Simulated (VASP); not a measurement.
Co, 2 atoms in the cell. Symmetry: Fd-3m, No. 227, cubic system. Conventional cell: a = 4.927 Å, b = 4.927 Å, c = 4.927 Å, α = 90.00°, β = 90.00°, γ = 90.00°. Co (site symmetry -43m) has 4 Co at 2.13 Å within 2.8 Å. This isn't the form of Co at room conditions, which is hcp.

| Quantity | Value |
| --- | --- |
| Program | VASP 6.6.1 |
| Task | relaxation of cell and atoms |
| Functional | LDA |
| Potentials or basis | VASP PAW LDA potentials, release 64 (Co) |
| Cutoff | 600 eV |
| k mesh | 11 × 11 × 11 |
| Occupations | fermi-dirac, width 0.05 eV |
| Spin | collinear spin, ferromagnetic start |
| Starting moments | [1.7, 1.7] μB |
| Dipole correction | no |
| Further INCAR settings | ALGO = Normal; EDIFF = 1e-07; IBRION = 2; EDIFFG = -0.01; NSW = 80; ISIF = 3 |

Potentials or basis: VASP PAW LDA potentials, release 64 (Co).

Run with:

```bash
$ cat potpaw_LDA.64/Co/POTCAR > POTCAR
$ mpirun -np 1 vasp_std > vasp.out
```

Hardware: 1 thread of AMD EPYC 9755 128-Core Processor (shared host).

Question: Estimate the wall time of this run.

Answer: Run time: 2.8 min on 1 thread of AMD EPYC 9755 128-Core Processor, on a shared host, peak memory 0.15 GiB. Counts: scf iterations 35, k points 56, ion steps 3.
